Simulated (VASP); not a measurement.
Write the native input for VASP 6.6.1 that does the following.

```
Task                   : single point
Functional             : PBE
Potentials or basis    : VASP PAW PBE potentials, release 64 (Co)
Cutoff                 : 600 eV
k mesh                 : 4 × 4 × 2
Occupations            : gaussian, width 0.1 eV
Spin                   : non-collinear spin, typed start
Starting moments       : [[0.0, 0.0, 1.8], [0.0, 0.0, 1.8]] μB
Dipole correction      : no
Further INCAR settings : ALGO = Normal; EDIFF = 1e-06; NBANDS = 30
```

The structure of Co lies in POSCAR:

```
Co
1.0
    2.5087069872      0.0000000000      0.0000000000
   -1.2543534936      2.1726039813      0.0000000000
    0.0000000000      0.0000000000      4.0717705348
Co
2
Direct
    0.3333333330      0.6666666670      0.2500000000
    0.6666666670      0.3333333330      0.7500000000
```

These files were run (other wordings do the same):

INCAR

```
ALGO     = Normal         # electronic algorithm
EDIFF    = 1E-6           # SCF threshold, eV
ENCUT    = 600            # plane-wave cutoff, eV
GGA      = PE             # functional
GGA_COMPAT= F            
ISIF     = 2              # what is computed and relaxed
ISMEAR   = 0              # smearing method
LASPH    = T              # aspherical terms in the spheres
LCHARG   = T              # write CHGCAR
LMAXMIX  = 4              # l up to which the mixer works
LNONCOLLINEAR= T              # non-collinear magnetism
LORBIT   = 11             # projections on sites
LREAL    = F              # projectors in reciprocal space
LVHAR    = T            
LWAVE    = F              # write WAVECAR
MAGMOM   = 0 0 1.8 0 0 1.8 # initial moments
NBANDS   = 30             # bands
NELM     = 200            # most SCF steps
PREC     = Accurate       # precision mode
SIGMA    = 0.1            # smearing width, eV
```

KPOINTS

```
k-points
0
Gamma
  4 4 2
```

Potentials or basis: VASP PAW PBE potentials, release 64 (Co).

Run with:

```console
$ cat potpaw_PBE.64/Co/POTCAR > POTCAR
$ mpirun -np 1 vasp_ncl > vasp.out
```

Results of the run:

```
Pressure                                              : -3.7 GPa
Band gap on the k mesh                                : zero (bands 18 and 19 overlap by 2.14 eV)
Net moment                                            : 3.37 μB per cell
Valence electrons inside the program's atomic spheres : Co 8.23
```

Caveat: the k points lie up to 0.77 Å⁻¹ apart, too coarse for converged energies and pressures of a metal.

It took 85 s on 1 thread of Intel(R) Xeon(R) Processor (Emerald Rapids) (shared host), peak memory 0.2 GiB.
